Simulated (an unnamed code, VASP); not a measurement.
## Nb in VASP and in the unnamed code

INCAR

```
  PREC = Accurate
  ENCUT = 520
  EDIFF = 1E-6
  ISMEAR = -1
  SIGMA = 0.1
  LREAL = False
  LASPH = True
  NELM = 100
  ALGO = Normal
  ISIF = 2
  LWAVE = False
  LCHARG = False
  NBANDS = 20
```

Contents of KPOINTS:

```
regular mesh
0
Gamma
  11 11 11
```

The input POSCAR:

```
Nb
1.0
    0.0000000000      2.8393932296      2.8393932296
    2.8393932296      0.0000000000      2.8393932296
    2.8393932296      2.8393932296      0.0000000000
Nb
2
Direct
    0.1250000000      0.1250000000      0.1250000000
    0.8750000000      0.8750000000      0.8750000000
```

Input for the unnamed code:

```yaml
crystal:
  lattice:
    - [0.0, 2.8393932296, 2.8393932296]
    - [2.8393932296, 0.0, 2.8393932296]
    - [2.8393932296, 2.8393932296, 0.0]
  atoms:
    - { symbol: Nb, position: [0.125, 0.125, 0.125] }
    - { symbol: Nb, position: [0.875, 0.875, 0.875] }
hamiltonian:
  xc: lda
  pseudopotentials:
    kind: paw
    paw:
      Nb: "pseudopotentials/Nb.paw"
basis:
  ecutwfc: 420
  fft_grid_basis: typed
kpoints:
  mp_grid: { grid: [11, 11, 11], shift: [0, 0, 0] }
magnetization:
  spin_polarized: false
scf:
  occupations: { method: fermi_dirac, width: 0.1 }
  lower_state_search: "off"
output:
  stress: true
```

Alike in both runs: task single point; functional LDA; k mesh 11 × 11 × 11; occupations fermi-dirac, width 0.1 eV; no spin polarisation.

|  | VASP | unnamed code |
| --- | --- | --- |
| version | VASP 6.6.1 | unnamed code |
| potentials or method | VASP PAW LDA potentials, release 64 (Nb_sv), cutoff 520 eV | plane waves (420 eV) with PAW, scalar-relativistic |
| valence electrons in the cell | 26 | 26 |

|  | VASP | unnamed code | unnamed code less VASP |
| --- | --- | --- | --- |
| pressure (GPa) | 3.7 | 3.7 | -0.03 |

LDA's correlation is that of Perdew and Zunger in VASP and of Perdew and Wang (1992) in the unnamed code.

Cost of the runs:

- unnamed code: 1.1 s of wall time on 2 threads of an Arm Neoverse V1.

Each run was timed once on a host shared with other jobs, which can slow it. A run may also have computed things that aren't shown. The unnamed code was a development build. These times show the scale of the cost.
